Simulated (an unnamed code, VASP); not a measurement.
## Lu in VASP and in the unnamed code

The input POSCAR:

```
Lu
1.0
   -1.9225674030      1.9225674030      1.9225674030
    1.9225674030     -1.9225674030      1.9225674030
    1.9225674030      1.9225674030     -1.9225674030
Lu
1
Direct
    0.0000000000      0.0000000000      0.0000000000
```

File INCAR.step1:

```
SYSTEM = Lu
  ALGO = Normal
  EDIFF = 1E-4
  ENCUT = 520
  GGA = PE
  ISMEAR = -1
  LASPH = .True.
  LCHARG = .False.
  LREAL = .False.
  LWAVE = .True.
  NBANDS = 18
  NELM = 80
  PREC = Accurate
  SIGMA = 0.1
```

INCAR.step2

```
SYSTEM = Lu
  ALGO = Normal
  EDIFF = 1E-6
  ENCUT = 520
  ISIF = 2
  ISMEAR = -1
  ISTART = 1
  LASPH = .True.
  LCHARG = .False.
  LMIXTAU = .True.
  LREAL = .False.
  LWAVE = .False.
  METAGGA = R2SCAN
  NBANDS = 18
  NELM = 80
  PREC = Accurate
  SIGMA = 0.1
```

File KPOINTS:

```
k-points
0
Gamma
  13 13 13
  0 0 0
```

Input for the unnamed code:

```yaml
crystal:
  lattice:
    - [-1.922567403, 1.922567403, 1.922567403]
    - [1.922567403, -1.922567403, 1.922567403]
    - [1.922567403, 1.922567403, -1.922567403]
  atoms:
    - { symbol: Lu, position: [0.0, 0.0, 0.0] }
hamiltonian:
  xc: r2scan
  pseudopotentials:
    kind: paw
    paw:
      Lu: "pseudopotentials/Lu.paw"
basis:
  ecutwfc: 500
  fft_grid_basis: typed
kpoints:
  mp_grid: { grid: [13, 13, 13], shift: [0, 0, 0] }
magnetization:
  spin_polarized: false
scf:
  occupations: { method: fermi_dirac, width: 0.1 }
  lower_state_search: "off"
output:
  stress: true
```

Alike in both runs: task single point; functional r2SCAN; k mesh 13 × 13 × 13; occupations fermi-dirac, width 0.1 eV; no spin polarisation.

```csv
,VASP,unnamed code
version,VASP 6.6.1,unnamed code
potentials or method,"VASP PAW PBE potentials, release 64 (Lu)","plane waves (500 eV) with PAW, scalar-relativistic"
plane-wave cutoff (eV),520,500
valence electrons in the cell,25,25
```

The unnamed code gave:

- pressure (GPa): 1.9

Problem. What did VASP give for the same quantities?

Solution. Pressure (GPa): 2.2.

VASP's potentials were made for PBE, not for r2SCAN. The functional is the same, so the differences come from potentials, cutoffs and numerics.

Neither program's run includes spin-orbit coupling.

Run times:

|  | VASP | unnamed code |
| --- | --- | --- |
| wall time | not given | 8.5 s |
| run on | 1 core | 1 thread |
| processor | Intel Xeon 8259CL | Intel Xeon Platinum 8259CL (Skylake/Cascade Lake) |
| launch command | `mpirun -np 1 vasp_std > vasp.out` | `dft run input.yaml --threads 1 --pin off --max-ram 3584MiB --backend cpu --events-out ev --progress --plain --runs-dir out` |

Each time is that of a single run on a host shared with other jobs, which can slow it. A run may also have computed things that aren't shown. The unnamed code was a development build. These times show the scale of the cost.
